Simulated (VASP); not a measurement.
A run of VASP 6.6.1:

The input INCAR:

```
ALGO     = Normal         # electronic algorithm
EDIFF    = 1E-7           # SCF threshold, eV
EDIFFG   = -0.04          # ionic threshold
ENCUT    = 600            # plane-wave cutoff, eV
GGA      = PE             # functional
IBRION   = 2              # ionic algorithm
ISIF     = 3              # what is computed and relaxed
ISMEAR   = 0              # smearing method
LASPH    = T              # aspherical terms in the spheres
LCHARG   = F              # write CHGCAR
LREAL    = F              # projectors in reciprocal space
LWAVE    = F              # write WAVECAR
NELM     = 100            # most SCF steps
NSW      = 90             # ionic steps
PREC     = Accurate       # precision mode
SIGMA    = 0.1            # smearing width, eV
```

File KPOINTS:

```
k-points
0
Gamma
  6 6 4
```

POSCAR

```
As3P2
1.0
    4.1270222507      0.0000000000      0.0000000000
   -2.0635111254      3.5741061111      0.0000000000
    0.0000000000      0.0000000000      6.4209762429
P As
2 3
Direct
    0.3333333333      0.6666666667      0.2450000000
    0.6666666667      0.3333333333      0.7550000000
    0.0000000000      0.0000000000      0.0000000000
    0.3333333333      0.6666666667      0.6450000000
    0.6666666667      0.3333333333      0.3550000000
```

Potentials or basis: VASP PAW PBE potentials, release 64 (P, As).

Command:

```bash
$ cat potpaw_PBE.64/P/POTCAR potpaw_PBE.64/As/POTCAR > POTCAR
$ mpirun -np 1 vasp_std > vasp.out
```

Hardware: 1 thread of Oxide Virtual Turin-like Processor, on a shared host.

Task: How long does it take, and how much memory?

Result: Wall time 14 min on 1 thread of Oxide Virtual Turin-like Processor (shared host), peak memory 0.25 GiB. Counts: scf iterations 172, k points 24, ion steps 21.
